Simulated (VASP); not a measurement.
Wanted: the native input for a VASP 6.6.1 run.

- Task: single point
- Functional: LDA
- Potentials or basis: VASP PAW LDA potentials, release 64 (K_sv)
- Cutoff: 500 eV
- k mesh: 7 × 7 × 4
- Occupations: fermi-dirac, width 0.15 eV
- Spin: no spin polarisation
- Dipole correction: no
- Further INCAR settings: ALGO = Normal; EDIFF = 1e-06; NBANDS = 16

The structure of K lies in POSCAR:

```
K
1.0
    4.8861536691      0.0000000000      0.0000000000
   -2.4430768345      4.2315338373      0.0000000000
    0.0000000000      0.0000000000      8.0334362179
K
2
Direct
    0.3333333333      0.6666666667      0.2500000000
    0.6666666667      0.3333333333      0.7500000000
```

This isn't the form of K at room conditions, which is bcc.

The input as run:

INCAR

```
PREC = Accurate
ENCUT = 500
EDIFF = 1E-6
ISMEAR = -1
SIGMA = 0.15
LREAL = False
LASPH = True
NELM = 120
ALGO = Normal
ISIF = 2
LWAVE = False
LCHARG = True
GGA = CA
LELF = True
LVHAR = True
NBANDS = 16
GGA_COMPAT = False
```

KPOINTS

```
regular mesh
0
Gamma
  7 7 4
```

Potentials or basis: VASP PAW LDA potentials, release 64 (K_sv).

Run with:

```console
$ cat potpaw_LDA.64/K_sv/POTCAR > POTCAR
$ mpirun -np 1 vasp_std > vasp.out
```

Results of the run:

* Pressure: -0.7 GPa
* Band gap on the k mesh: zero (bands 9 and 10 overlap by 2.09 eV)

Wall time 40 s on 1 thread of Intel(R) Xeon(R) Processor (Emerald Rapids), with other jobs on the host, peak memory 0.22 GiB.
